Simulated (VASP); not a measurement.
The system is GeSO, a slab with vacuum.

```
Ge O S
1.0
     3.15814    0.00000    0.00000
    -1.57907    2.73503    0.00000
     0.00000    0.00000   28.65269
Ge O S
1 1 1
Direct
  0.00000 0.00000 0.32002
  0.33333 0.66667 0.35167
  0.66667 0.33333 0.27063
```

Base run:

```yaml
Program: VASP 6.6.1
Functional: r2SCAN
Potentials_or_basis: VASP PAW PBE potentials, release 64 (Ge_d, O, S)
Cutoff: 520 eV
k_mesh: 12 × 12 × 1
Occupations: gaussian, width 0.01 eV
Spin: no spin polarisation
```

Its results: band gap on the k mesh 1.03 eV; largest force 0.038 eV/Å.

Task: The run is repeated on the same cell with these changes: functional from r2SCAN to LDA; potentials or basis from VASP PAW PBE potentials, release 64 (Ge_d, O, S) to VASP PAW LDA potentials, release 64 (Ge_d, O, S). What comes out?

Result: Band gap on the k mesh 0.54 eV; largest force 0.104 eV/Å.

Caveats: the PAW data sets were made with another functional, which shifts forces and pressure a little (at least some runs); semilocal functionals underestimate gaps, and a narrow one can read as zero (at least some runs).

A k mesh can miss the band edges.

Wall times with 3 atoms in the input: LDA single point, 2.3 min; r2SCAN single point, 12 min. They ran on one MPI rank of Intel Xeon Platinum 8259CL (Skylake/Cascade Lake). Launch command: `mpirun -np 1 vasp_std > vasp.out`. The times give a sense of scale, and aren't a controlled comparison. The hosts were shared with other jobs.
